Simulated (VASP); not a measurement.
Runs of VASP 6.6.1 on AlAs. Symmetry: F-43m, No. 216, cubic system. The conventional cell has a = 5.678 Å, b = 5.678 Å, c = 5.678 Å, α = 90.00°, β = 90.00°, γ = 90.00°. Within 3.2 Å of Al (site symmetry -43m) lie 4 As at 2.46 Å. As (site symmetry -43m) has 4 Al at 2.46 Å within 3.2 Å. 

| level | k mesh | cutoff (eV) | grid for exact exchange (PRECFOCK) | screening parameter | gap on the mesh (eV) | pressure (GPa) |
| --- | --- | --- | --- | --- | --- | --- |
| r2SCAN | 4 × 4 × 4 | 550 | - | - | (b) | 0.2 |
| PBEsol | 6 × 6 × 6 | 500 | - | - | 1.33 | 0.2 |
| PBE | 8 × 8 × 8 | 500 | - | - | 1.45 | 2.1 |
| HSE06 | 6 × 6 × 6 | 400 | Normal | 0.2079 1/Å | 2.10 | (a) |
| PBE | 12 × 12 × 12 | 500 | - | - | 1.45 | 2.1 |
| PBE | 10 × 10 × 10 | 500 | - | - | 1.45 | 2.1 |
| HSE06 | 4 × 4 × 4 | 400 | Normal | 0.2079 1/Å | 2.11 | 0.2 |

Alike in all rows: task single point; potentials or basis VASP PAW PBE potentials, release 64 (Al, As); no spin polarisation; cell as given; smearing gaussian 0.01 eV.

Q: Estimate the missing entries.

A: (a) -0.1; (b) 1.78.

Caveats: some runs use coarse meshes; the PAW data sets were made with another functional, which shifts forces and pressure a little (some runs).

A k mesh can miss the band edges, and the runs leave out spin-orbit coupling on As.

Wall times with 2 atoms in the input: PBEsol single point, 4.8 s; PBE single point (3 runs), 6.3 to 14 s each; r2SCAN single point, 12 s; HSE06 single point (2 runs), 38 s to 3.7 min each. They ran on one MPI rank of Intel Xeon 6975P-C (Granite Rapids). The times give a sense of scale, and aren't a controlled comparison. The hosts were shared with other jobs, which can slow a run.
